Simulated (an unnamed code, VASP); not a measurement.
MoN2: VASP beside the unnamed code

```
Mo N
1.0
     4.28665    0.00000    0.00000
     0.00000    4.28665    0.00000
     0.00000    0.00000    2.72843
Mo N
2 4
Cartesian
  2.1827 2.1350 -0.0532
  0.0394 -0.0083 -0.0532
  3.7838 1.6644 1.3908
  0.4634 2.6306 1.3908
  1.6405 0.4873 1.3908
  2.6068 3.8077 1.3908
```

Change from the starting cell: all N atoms moved 0.1 Å in one direction.

Alike in both runs: task single point; functional PBEsol; k mesh 8 × 8 × 12; occupations gaussian, width 0.15 eV; no spin polarisation.

|  | VASP | unnamed code |
| --- | --- | --- |
| version | VASP 6.6.1 | unnamed code |
| potentials or method | VASP PAW PBE potentials, release 64 (Mo_sv, N), cutoff 600 eV | scalar-relativistic, plane waves, PAW |
| valence electrons in the cell | 48 | 48 |

The unnamed code gave:

- gap on the k mesh at the Fermi level (eV): none
- pressure (GPa): 1.9
- traceless stress, the component that is largest in VASP (GPa): -2.50
- rms of the force components (eV/Å): 0.519

Question: Estimate VASP's values.

Answer: gap on the k mesh at the Fermi level (eV): none; pressure (GPa): 2.2; traceless stress, the component that is largest in VASP (GPa): -2.51; rms of the force components (eV/Å): 0.525.

VASP's potentials were made for PBE, not for PBEsol. Atom by atom the forces differ by 0.060 eV/Å (rms over components). A gap of «none» marks a metal or a gap that the smearing closes. The functional is the same, so the differences come from potentials, cutoffs and numerics.

How long it took:

- unnamed code: 27 s of wall time on 2 threads of an Arm Neoverse V1, started by `dft run input.yaml --threads 2 --pin off --max-ram 5120MiB --backend cpu --events-out ev --progress --plain --runs-dir out`.

Each time is that of a single run on a host shared with other jobs, which can slow it. A time includes anything else that the run computed. The unnamed code was a development build. These times show the scale of the cost.
